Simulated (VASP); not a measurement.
The system is Sr4Er.

```
CELL_PARAMETERS angstrom
4.54271 0.00000 0.00000
0.00000 4.54271 0.00000
0.00000 0.00000 4.54271
ATOMIC_POSITIONS crystal
Sr 0.50000 0.50000 0.50000
Sr 0.00000 0.50000 0.50000
Sr 0.50000 0.00000 0.50000
Sr 0.50000 0.50000 0.00000
Er 0.00000 0.00000 0.00000
```

The cell was generated, and may not be a known phase.

* Program: VASP 6.6.1
* Task: relaxation of cell and atoms
* Functional: PBE
* Potentials or basis: VASP PAW PBE potentials, release 64 (Sr_sv, Er_3), 4f in core
* Cutoff: 500 eV
* k mesh: 4 × 4 × 4
* Occupations: gaussian, width 0.1 eV
* Spin: no spin polarisation

At the start: pressure 82.3 GPa; volume 18.75 Å³/atom.

Problem. How do energy, volume and symmetry change on relaxing?

Solution. Over 5 steps the energy falls by 3205.5 meV/atom and the volume is 51.63 Å³/atom (+175.4 %); space group Pm-3m (No. 221, to 0.1 Å) before and after.

Step by step:
```tsv
step	energy change (eV)	largest force (eV/Å)	pressure (GPa)	volume (Å³)
1	0.0000	0.0000	82.27	93.74
2	-15.9231	0.0000	-0.86	294.43
3	-15.5943	0.0000	2.97	204.18
4	-16.0230	0.0000	-0.22	265.54
5	-16.0276	0.0000	0.02	258.15
```

Final structure:
```
CELL_PARAMETERS angstrom
6.36732 0.00000 0.00000
0.00000 6.36732 0.00000
0.00000 0.00000 6.36732
ATOMIC_POSITIONS crystal
Sr 0.50000 0.50000 0.50000
Sr 0.00000 0.50000 0.50000
Sr 0.50000 0.00000 0.50000
Sr 0.50000 0.50000 0.00000
Er 0.00000 0.00000 0.00000
```

Caveat: the volume moved by over 15 % at a fixed basis, so the end points are rough.

Run time: the PBE cell relaxation behind this (5 atoms in its input) took 3.8 min (wall time) on one MPI rank of AMD EPYC 7R13 (Zen 3). Launch command: `mpirun -np 1 vasp_std > vasp.out`. The host was shared with other jobs, which can slow a run.
